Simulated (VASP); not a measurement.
Write the native input for VASP 6.6.1 that does the following.

```yaml
Task: single point
Functional: r2SCAN
Potentials_or_basis: VASP PAW PBE potentials, release 64 (In_d, Se)
Cutoff: 520 eV
k_mesh: 12 × 12 × 4
Occupations: gaussian, width 0.02 eV
Spin: no spin polarisation
Dipole_correction: no
Further_INCAR_settings: ALGO = Normal; EDIFF = 1e-07; NBANDS = 23
```

The system is In2Se.

```xyz
3
Lattice="4.0062 0.0000 0.0000 -2.0031 3.4695 0.0000 0.0000 0.0000 11.7284" Properties=species:S:1:pos:R:3 pbc="T T T"
In    2.0031    1.1565    9.8546
In    2.0031    1.1565    1.8738
Se    0.0000    2.3130    0.0000
```

The input as run:

POSCAR

```
In2Se
1.0
    4.0062318439      0.0000000000      0.0000000000
   -2.0031159220      3.4694985503      0.0000000000
    0.0000000000      0.0000000000     11.7283769302
In Se
2 1
Direct
    0.6666666667      0.3333333333      0.8402328893
    0.6666666667      0.3333333333      0.1597671107
    0.3333333333      0.6666666667      0.0000000000
```

INCAR.step1

```
ALGO = Normal
EDIFF = 1E-4
ENCUT = 520
GGA = PE
ISMEAR = 0
LASPH = True
LCHARG = False
LREAL = False
LWAVE = True
NBANDS = 23
NELM = 100
PREC = Accurate
SIGMA = 0.02
```

INCAR.step2

```
ALGO = Normal
EDIFF = 1E-7
ENCUT = 520
ISIF = 2
ISMEAR = 0
ISTART = 1
LASPH = True
LCHARG = False
LMIXTAU = True
LREAL = False
LWAVE = False
METAGGA = R2SCAN
NBANDS = 23
NELM = 100
PREC = Accurate
SIGMA = 0.02
```

KPOINTS

```
k-points
0
Gamma
  12 12 4
```

Potentials or basis: VASP PAW PBE potentials, release 64 (In_d, Se).

Launch:

```sh
$ cat potpaw_PBE.64/In_d/POTCAR potpaw_PBE.64/Se/POTCAR > POTCAR
$ cp INCAR.step1 INCAR
$ mpirun -np 1 vasp_std > vasp.out
$ cp INCAR.step2 INCAR
$ mpirun -np 1 vasp_std > vasp.out
```

Results of the run:

```
Pressure               : -0.5 GPa
Largest force          : 0.122 eV/Å
Band gap on the k mesh : 1.15 eV
```

Caveat: the PAW data sets were made with another functional, which shifts forces and pressure a little; spin-orbit coupling is left out, which moves the levels of the heavy elements.

Run time: 14 min on 1 thread of AMD EPYC 9R45 96-Core Processor (Zen 5), with other jobs on the host, peak memory 0.41 GiB.
